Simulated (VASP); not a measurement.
Wanted: the native input for a VASP 6.6.1 run.

* Task: single point
* Functional: PBE
* Potentials or basis: VASP PAW PBE potentials, release 64 (Lu, Zn, Ge_d)
* Cutoff: 620 eV
* k mesh: 3 × 3 × 6
* Occupations: gaussian, width 0.1 eV
* Spin: no spin polarisation
* Dipole correction: no
* Second try: not_converged
* Further INCAR settings: ALGO = All; EDIFF = 1e-06; NBANDS = 66

The structure of Lu3Zn2Ge lies in POSCAR:

```
Lu3Zn2Ge
1.0
    6.2360353500      0.0000000000      0.0000000000
   -3.1180176800      5.4005650300      0.0000000000
    0.0000000000      0.0000000000      3.4518998800
Lu Zn Ge
3 2 1
Direct
    0.5000000000      0.0000000000      0.5000000000
    0.0000000000      0.5000000000      0.5000000000
    0.5000000000      0.5000000000      0.5000000000
    0.6666666700      0.3333333300      0.0000000000
    0.3333333300      0.6666666700      0.0000000000
    0.0000000000      0.0000000000      0.0000000000
```

The cell was generated, and may not be a known phase.

The input as run:

INCAR

```
PREC = Accurate ; ENCUT = 620
EDIFF = 1E-6 ; ISMEAR = 0
SIGMA = 0.1 ; LREAL = False
LASPH = True ; NELM = 300
ALGO = All ; ISIF = 2
LWAVE = False ; LCHARG = False
GGA = PE ; NBANDS = 66
GGA_COMPAT = False ; ISEARCH = 1
KPAR = 4
```

KPOINTS

```
regular mesh
0
Gamma
  3 3 6
```

Potentials or basis: VASP PAW PBE potentials, release 64 (Lu, Zn, Ge_d).

Command:

```console
$ cat potpaw_PBE.64/Lu/POTCAR potpaw_PBE.64/Zn/POTCAR potpaw_PBE.64/Ge_d/POTCAR > POTCAR
$ mpirun -np 4 vasp_std > vasp.out
```

It gave:

```
Pressure               : 31.4 GPa
Band gap on the k mesh : zero (an odd number of electrons rules out a gap without spin polarisation)
```

Caveat: the k points lie up to 0.39 Å⁻¹ apart, too coarse for converged energies and pressures of a metal; spin-orbit coupling is left out, which moves the levels of the heavy elements.

Run time: 94 s on 4 MPI ranks on Intel(R) Xeon(R) 6975P-C (Granite Rapids) (shared host), peak memory 0.43 GiB a rank.
